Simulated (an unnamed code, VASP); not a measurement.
One calculation of Si2GeF4, two programs

File INCAR:

```
SYSTEM = Si2GeF4
PREC     = Accurate       ! precision mode
ENCUT    = 520            ! plane-wave cutoff, eV
EDIFF    = 1E-6           ! SCF threshold, eV
ISMEAR   = 0              ! smearing method
SIGMA    = 0.1            ! smearing width, eV
LREAL    = .False.        ! projectors in reciprocal space
LASPH    = .True.         ! aspherical terms in the spheres
NELM     = 60             ! most SCF steps
ALGO     = Normal         ! electronic algorithm
ISIF     = 2              ! what is computed and relaxed
LWAVE    = .False.        ! write WAVECAR
LCHARG   = .True.         ! write CHGCAR
GGA      = PE             ! functional
LELF     = .True.         ! ELF
LVHAR    = .True.       
NBANDS   = 34             ! bands
```

Contents of KPOINTS:

```
regular mesh
0
Gamma
  6 6 6
  0 0 0
```

POSCAR

```
Si2GeF4
1.0
   -2.2140517700      2.2140517700      4.7645121700
    2.2140517700     -2.2140517700      4.7645121700
    2.2140517700      2.2140517700     -4.7645121700
Si Ge F
2 1 4
Direct
    0.2500000000      0.7500000000      0.5000000000
    0.7500000000      0.2500000000      0.5000000000
    0.0000000000      0.0000000000      0.0000000000
    0.7632300300      0.7632300300      0.0000000000
    0.2367699700      0.2367699700      0.0000000000
    0.0000000000      0.5000000000      0.5000000000
    0.5000000000      0.0000000000      0.5000000000
```

Input for the unnamed code:

```yaml
crystal:
  lattice:
    - [-2.21405177, 2.21405177, 4.76451217]
    - [2.21405177, -2.21405177, 4.76451217]
    - [2.21405177, 2.21405177, -4.76451217]
  atoms:
    - { symbol: Si, position: [0.25, 0.75, 0.5] }
    - { symbol: Si, position: [0.75, 0.25, 0.5] }
    - { symbol: Ge, position: [0.0, 0.0, 0.0] }
    - { symbol: F, position: [0.76323003, 0.76323003, 0.0] }
    - { symbol: F, position: [0.23676997, 0.23676997, 0.0] }
    - { symbol: F, position: [0.0, 0.5, 0.5] }
    - { symbol: F, position: [0.5, 0.0, 0.5] }
basis:
  ecutwfc: 420
kpoints:
  mp_grid: { grid: [6, 6, 6] }
hamiltonian:
  xc: pbe
scf:
  occupations: { method: gaussian, width: 0.1 }
  lower_state_search: "off"
output:
  forces: true
  stress: true
  eigenvalues: true
```

Change from the starting cell: species swapped into the Li2MnF4 type (I4/mmm, No. 139).

Alike in both runs: task single point; functional PBE; k mesh 6 × 6 × 6; occupations gaussian, width 0.1 eV; no spin polarisation.

```csv
,VASP,unnamed code
version,VASP 6.6.1,unnamed code
potentials or method,"VASP PAW PBE potentials, release 64 (Si, Ge_d, F)","scalar-relativistic, plane waves, PAW"
plane-wave cutoff (eV),520,420
valence electrons in the cell,50,50
```

The unnamed code gave:

| Property | Result |
| --- | --- |
| gap on the k mesh at the Fermi level (eV) | none |
| pressure (GPa) | 22.7 |
| traceless stress, the component that is largest in VASP (GPa) | -4.30 |
| rms of the force components (eV/Å) | 0.378 |

Task: What did VASP give for the same quantities?

Result: gap on the k mesh at the Fermi level (eV): none; pressure (GPa): 22.5; traceless stress, the component that is largest in VASP (GPa): -4.33; rms of the force components (eV/Å): 0.381.

Atom by atom the forces differ by 0.004 eV/Å (rms over components). A gap of «none» marks a metal or a gap that the smearing closes.

How long it took:

|  | unnamed code | VASP |
| --- | --- | --- |
| wall time | 3.8 s | not given |
| run on | 1 thread | 1 core |
| processor | Intel Xeon Platinum 8488C (Sapphire Rapids) | Intel Xeon Platinum 8488C (Sapphire Rapids) |
| launch command | `dft run input.yaml --threads 1 --pin off --max-ram 2560MiB --backend cpu --events-out ev --progress --plain --runs-dir out` | `mpirun -np 1 vasp_std > vasp.out` |

Each time is that of a single run on a host shared with other jobs, which can slow it. A time includes anything else that the run computed. The unnamed code was a development build.
